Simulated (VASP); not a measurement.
**Na4Hg: single point with PBE**

Crystal: Na4Hg.

```
Na Hg
1.0
     5.07558    0.00000    0.00000
     0.00000    5.07558    0.00000
     0.00000    0.00000    5.07558
Na Hg
4 1
Direct
  0.00000 0.00000 0.00000
  0.00000 0.50000 0.50000
  0.50000 0.00000 0.50000
  0.50000 0.50000 0.00000
  0.50000 0.50000 0.50000
```

The cell was generated, and may not be a known phase.

| Item | Value |
| --- | --- |
| Program | VASP 6.6.1 |
| Task | single point |
| Functional | PBE |
| Potentials or basis | VASP PAW PBE potentials, release 64 (Na_pv, Hg) |
| Cutoff | 500 eV |
| k mesh | 4 × 4 × 4 |
| Occupations | gaussian, width 0.1 eV |
| Spin | no spin polarisation |
| Dipole correction | no |
| Further INCAR settings | ALGO = Normal; EDIFF = 1e-06; NBANDS = 28 |

```
Pressure               : 10.4 GPa
Band gap on the k mesh : zero (bands 20 and 21 overlap by 1.67 eV)
```

Levels at points of the mesh, in eV from the Fermi level:
```csv
k point,band 17,band 18,band 19,band 20,band 21,band 22,band 23,band 24
"(0.00, 0.00, 0.00)",-7.80,-6.08,-0.25,0.89,0.89,0.89,2.97,2.97
"(0.50, 0.00, 0.00)",-7.80,-5.51,-2.27,1.53,1.56,1.56,3.52,3.69
"(0.50, 0.50, 0.00)",-7.77,-5.05,-1.16,-1.16,-0.13,2.11,4.53,4.53
"(0.50, 0.50, 0.50)",-7.77,-4.65,-0.13,-0.13,-0.13,1.08,1.08,1.08
```

Wall time 32 s on 1 thread of Intel Xeon 8481C (shared host), peak memory 0.25 GiB.

Caveat: the cell stands under pressure; spin-orbit coupling is left out, which moves the levels of the heavy elements.
